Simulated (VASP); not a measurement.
# SnO2 (Pmmm) in VASP: a series of runs

The runs below take SnO2 through electric field gradients, dielectric tensor, with PBE.

All numbers are computed with VASP 6.6.1; they aren't measurements. Logs are shortened: lines on timing, memory, paths and dates and some standing lists are left out, and cuts for length are marked.

**1. The cell of the first run**

The structure is orthorhombic, space group Pmmm (No. 47). The conventional cell has a = 3.023 Å, b = 4.965 Å, c = 5.977 Å, α = 90.00°, β = 90.00°, γ = 90.00°. Within 2.7 Å of Sn (site symmetry mmm) lie 4 O at 2.02 Å. Within 2.7 Å of O (site symmetry mm2) lie 2 Sn at 2.02 Å and 1 O at 2.68 Å.

**2. Electric field gradients, PBE**

The input, INCAR:

```
SYSTEM = SnO2
ALGO = Normal
EDIFF = 1E-8
ENCUT = 520
GGA = PE
ISIF = 2
ISMEAR = -1
LASPH = .True.
LCHARG = .False.
LEFG = .True.
LREAL = .False.
LWAVE = .False.
NBANDS = 20
NELM = 100
PREC = Accurate
SIGMA = 0.05
```

The input, KPOINTS:

```
k-points
0
Gamma
  9 6 5
  0 0 0
```

The input, POSCAR:

```
SnO2
1.0
    3.0232700000      0.0000000000      0.0000000000
    0.0000000000      4.9646800000      0.0000000000
    0.0000000000      0.0000000000      5.9769600000
Sn O
1 2
Direct
    0.5000000000      0.5000000000      0.0000000000
    0.0000000000      0.5000000000      0.7757200000
    0.0000000000      0.5000000000      0.2242800000
```

Potentials or basis: VASP PAW PBE potentials, release 64 (Sn_d, O).

Run with:

```sh
$ cat potpaw_PBE.64/Sn_d/POTCAR potpaw_PBE.64/O/POTCAR > POTCAR
$ mpirun -np 1 vasp_std > vasp.out
```

OUTCAR:

```text
SYSTEM = SnO2
   EDIFF = 1E-8
   ENCUT = 520
   GGA = PE
   ISIF = 2
   ISMEAR = -1
   LASPH = .True.
   LREAL = .False.
   NELM = 100
   PREC = Accurate

 ion  position               nearest neighbor table
   1  0.500  0.500  0.000-   2 2.02   3 2.02   2 2.02   3 2.02
   2  0.000  0.500  0.776-   1 2.02   1 2.02
   3  0.000  0.500  0.224-   1 2.02   1 2.02

  LATTYP: Found a simple orthorhombic cell.
 ALAT       =     3.0232700000
 B/A-ratio  =     1.6421556791
 C/A-ratio  =     1.9769851849

  Lattice vectors:

 A1 = (   3.0232700000,   0.0000000000,   0.0000000000)
 A2 = (   0.0000000000,   4.9646800000,   0.0000000000)
 A3 = (   0.0000000000,   0.0000000000,   5.9769600000)

Analysis of symmetry for initial positions (statically):
=====================================================================
 Subroutine PRICEL returns:
 Original cell was already a primitive cell.

 Routine SETGRP: Setting up the symmetry group for a
 simple orthorhombic supercell.

 Subroutine GETGRP returns: Found  8 space group operations
 (whereof  8 operations were pure point group operations)
 out of a pool of  8 trial point group operations.

The static configuration has the point symmetry D_2h.

Analysis of symmetry for dynamics (positions and initial velocities):
=====================================================================
 Subroutine PRICEL returns:
 Original cell was already a primitive cell.

 Routine SETGRP: Setting up the symmetry group for a
 simple orthorhombic supercell.

 Subroutine GETGRP returns: Found  8 space group operations
 (whereof  8 operations were pure point group operations)
 out of a pool of  8 trial point group operations.

The dynamic configuration has the point symmetry D_2h.

 Subroutine INISYM returns: Found  8 space group operations
 (whereof  8 operations are pure point group operations),
 and found     1 'primitive' translations

----------------------------------------------------------------------------------------

                                     Primitive cell

  volume of cell :      89.7116

  direct lattice vectors                    reciprocal lattice vectors
     3.023270000  0.000000000  0.000000000     0.330767679  0.000000000  0.000000000
     0.000000000  4.964680000  0.000000000     0.000000000  0.201422851  0.000000000
     0.000000000  0.000000000  5.976960000     0.000000000  0.000000000  0.167309134

  length of vectors
     3.023270000  4.964680000  5.976960000     0.330767679  0.201422851  0.167309134

  position of ions in fractional coordinates (direct lattice)
     0.500000000  0.500000000  0.000000000
     0.000000000  0.500000000  0.775720000
     0.000000000  0.500000000  0.224280000

  ion indices of the primitive-cell ions
   primitive index   ion index
                 1           1
                 2           2
                 3           3

----------------------------------------------------------------------------------------

 KPOINTS: k-points

Automatic generation of k-mesh.
 Grid dimensions read from file:
 generate k-points for:    9    6    5

 Generating k-lattice:

  Cartesian coordinates                     Fractional coordinates (reciprocal lattice)
     0.036751964  0.000000000  0.000000000     0.111111111  0.000000000  0.000000000
     0.000000000  0.033570475  0.000000000     0.000000000  0.166666667  0.000000000
     0.000000000  0.000000000  0.033461827     0.000000000  0.000000000  0.200000000

  Length of vectors
     0.036751964  0.033570475  0.033461827

  Shift w.r.t. Gamma in fractional coordinates (k-lattice)
     0.000000000  0.000000000  0.000000000

 Subroutine IBZKPT returns following result:
 ===========================================

 Found     60 irreducible k-points:

 Following reciprocal coordinates:
            Coordinates               Weight
  0.000000  0.000000  0.000000      1.000000
  0.111111  0.000000  0.000000      2.000000
  0.222222  0.000000  0.000000      2.000000
  0.333333  0.000000  0.000000      2.000000
  0.444444  0.000000  0.000000      2.000000
  0.000000  0.166667  0.000000      2.000000
[... 16 lines left out ...]
  0.222222  0.000000  0.200000      4.000000
  0.333333  0.000000  0.200000      4.000000
 [... further k-points ...]
   k-points           NKPTS =     60   k-points in BZ     NKDIM =     60   number of bands    NBANDS=     20
   number of dos      NEDOS =    301   number of ions     NIONS =      3
   total plane-waves  NPLWV =  46080
   dimension x,y,z NGX =    24 NGY =   40 NGZ =   48
   dimension x,y,z NGXF=    48 NGYF=   80 NGZF=   96
   ions per type =               1   2
   NGX,Y,Z   is equivalent  to a cutoff of  13.20, 13.39, 13.35 a.u.
   NGXF,Y,Z  is equivalent  to a cutoff of  26.39, 26.79, 26.70 a.u.
 SYSTEM =  SnO2
   PREC   = accura    normal or accurate (medium, high low for compatibility)
   ISTART =      0    job   : 0-new  1-cont  2-samecut
   ICHARG =      2    charge: 1-file 2-atom 10-const
   ISPIN  =      1    spin polarized calculation?
   LNONCOLLINEAR =      F non collinear calculations
   LSORBIT =      F    spin-orbit coupling
   LASPH  =      T    aspherical Exc in radial PAW
   ENCUT  =  520.0 eV  38.22 Ry    6.18 a.u.   5.62  9.23 11.11*2*pi/ulx,y,z
   NELM   =    100;   NELMIN=  2; NELMDL= -5     # of ELM steps
   EDIFF  = 0.1E-07   stopping-criterion for ELM
   LREAL  =      F    real-space projection
   EDIFFG = 0.1E-06   stopping-criterion for IOM
   NSW    =      0    number of steps for IOM
   IBRION =     -1    ionic relax: 0-MD 1-quasi-New 2-CG
   NFREE  =      0    steps in history (QN), initial steepest desc. (CG)
   ISIF   =      2    stress and relaxation
   ISYM   =      2    0-nonsym 1-usesym 2-fastsym
   POTIM  = 0.5000    time-step for ionic-motion
   TEBEG  =    0.0;   TEEND  =   0.0 temperature during run
   PSTRESS=    0.0 pullay stress
   NELECT =      26.0000    total number of electrons
   NUPDOWN=      -1.0000    fix difference up-down
   EMIN   =  10.00;   EMAX   =-10.00  energy-range for DOS
   EFERMI =   0.00;   METHOD = LEGACY
   ISMEAR =    -1;   SIGMA  =   0.05  broadening in eV -4-tet -1-fermi 0-gaus
   EFERMI_NEDOS =   21; number of points for ismear=-14 and -15
   IALGO  =     38    algorithm
   IMIX   =      4    mixing-type and parameters
     AMIX     =   0.40;   BMIX     =  1.00
     AMIX_MAG =   1.60;   BMIX_MAG =  1.00
  volume/ion in A,a.u.               =      29.90       201.80
  Fermi-wavevector in a.u.,A,eV,Ry     =   1.083386  2.047302 15.969492  1.173725
  Thomas-Fermi vector in A             =   2.219450
   LORBIT       =      0    0 simple, 1 ext, 2 COOP (PROOUT), +10 PAW based schemes
   GGA     = PE    functional components
   LHFCALC =     F    Hartree Fock is set to
   AEXX    =    0.0000 exact exchange contribution
   IVDW    =     0    specifies the selected vdW correction
   LEPSILON=     F    determine dielectric tensor
   LRPA    =     F    only Hartree local field effects (RPA)
 non-spin polarized calculation
  energy-cutoff  :      520.00
  volume of cell :       89.71
 maximum number of plane-waves:      2439
 NGX is ok and might be reduce to    24

 number of electron      25.9999999 magnetization

 Free energy of the ion-electron system (eV)
  ---------------------------------------------------
  ext. energy  EPLUGINS =         0.00000000
  ---------------------------------------------------
  free energy    TOTEN  =       -16.14528543 eV

  energy without entropy =      -16.14528532  energy(sigma->0) =      -16.14528537

 E-fermi :  -0.6350     XC(G=0):  -6.3529

 val. band max:       -1.3402637722   @ k =   0.4444   0.5000   0.0000
 cond. band min:      -0.0541149523   @ k =   0.0000   0.0000   0.0000
 fundamental gap:      1.2861488200
 Fermi energy:        -0.6350400537

 k-point     1 :       0.0000    0.0000    0.0000
  band No.  band energies     occupation
      1     -22.6747      2.00000
      2     -21.9308      2.00000
      3     -21.8439      2.00000
      4     -21.7392      2.00000
      5     -21.7240      2.00000
      6     -18.4928      2.00000
[... 12 lines left out ...]
     19       9.8510      0.00000
     20      10.8105      0.00000
[... 507 lines left out ...]
 k-point    24 :       0.3333    0.0000    0.2000
  band No.  band energies     occupation
      1     -22.4755      2.00000
      2     -22.2190      2.00000
      3     -21.9593      2.00000
      4     -21.9103      2.00000
      5     -21.5398      2.00000
      6     -18.3831      2.00000
[... 12 lines left out ...]
     19       9.5857      0.00000
     20      10.8727      0.00000

 [... further k-points ...]
[... 5 lines left out ...]
  --------------------------------------------------------------------------------------
  -------------------------------------------------------------------------------------
  Total        0.5779793      0.2339816      0.4498759      0.0000000      0.0000000      0.0000000
  in kB       10.3222488      4.1787247      8.0344249      0.0000000      0.0000000      0.0000000
  external PRESSURE =       7.5117995 kB  Pullay stress =       0.0000000 kB

 VOLUME and BASIS-vectors are now :
 -----------------------------------------------------------------------------
  energy-cutoff  :      520.00
  volume of cell :       89.71
      direct lattice vectors                 reciprocal lattice vectors
     3.023270000  0.000000000  0.000000000     0.330767679  0.000000000  0.000000000
     0.000000000  4.964680000  0.000000000     0.000000000  0.201422851  0.000000000
     0.000000000  0.000000000  5.976960000     0.000000000  0.000000000  0.167309134

 POSITION                                       TOTAL-FORCE (eV/Angst)
 -----------------------------------------------------------------------------------
      1.51164      2.48234      0.00000         0.000000      0.000000      0.000000
      0.00000      2.48234      4.63645         0.000000      0.000000     -0.094864
      0.00000      2.48234      1.34051         0.000000      0.000000      0.094864
 -----------------------------------------------------------------------------------
    total drift:                                0.000000     -0.000000     -0.000000

  FREE ENERGIE OF THE ION-ELECTRON SYSTEM (eV)
  ---------------------------------------------------
  free  energy   TOTEN  =       -16.1452854279 eV

  energy  without entropy=      -16.1452853159  energy(sigma->0) =      -16.14528537

 Electric field gradients (V/A^2)
---------------------------------------------------------------------
 ion       V_xx      V_yy      V_zz      V_xy      V_xz      V_yz
---------------------------------------------------------------------
   1    -268.300   411.741  -143.442    -0.000    -0.000     0.000
   2      69.387   -53.239   -16.148    -0.000     0.000    -0.000
   3      69.387   -53.239   -16.148    -0.000     0.000    -0.000
---------------------------------------------------------------------

 Electric field gradients after diagonalization (V/A^2)
 (convention: |V_zz| > |V_xx| > |V_yy|)
----------------------------------------------------------------------
 ion       V_xx      V_yy      V_zz     asymmetry (V_yy - V_xx)/ V_zz
----------------------------------------------------------------------
   1    -268.300  -143.442   411.741       0.303
   2     -53.239   -16.148    69.387       0.535
   3     -53.239   -16.148    69.387       0.535
----------------------------------------------------------------------

           NMR quadrupolar parameters

 Cq : quadrupolar parameter    Cq=e*Q*V_zz/h
 eta: asymmetry parameters     (V_yy - V_xx)/ V_zz
 Q  : nuclear electric quadrupole moment in mb (millibarn)
----------------------------------------------------------------------
 ion       Cq(MHz)       eta       Q (mb)
----------------------------------------------------------------------
   1       0.996       0.303       1.000
   2       0.168       0.535       1.000
   3       0.168       0.535       1.000
----------------------------------------------------------------------
```

Run time: 2.3 min. Hardware: 1 thread of Oxide Virtual Turin-like, shared host; peak memory 0.23 GiB.

Results:

```yaml
Free_energy: -16.1453 eV
Pressure: 0.8 GPa
Largest_force: 0.095 eV/Å
Band_gap_on_the_k_mesh: 1.29 eV (least direct gap 1.85 eV)
Largest_electric_field_gradient_by_atom: Sn +411.7; O +69.4 V/Å²
```

Forces on the atoms (eV/Å):
```
Sn   0.000  0.000  0.000
O    0.000  0.000 -0.095
O    0.000  0.000  0.095
```

Electric field gradients, principal values (V/Å²):
```tsv
atom	least	middle	greatest (by size)
1 Sn	-143.442	-268.300	411.741
2 O	-16.148	-53.239	69.387
3 O	-16.148	-53.239	69.387
```

Caveat: without QUAD_EFG the Cq values of the log hold for a quadrupole moment of 1 mb, not for the nuclei; spin-orbit coupling is left out, which moves the levels of the heavy elements.

(Continued in part 2 of 2.)
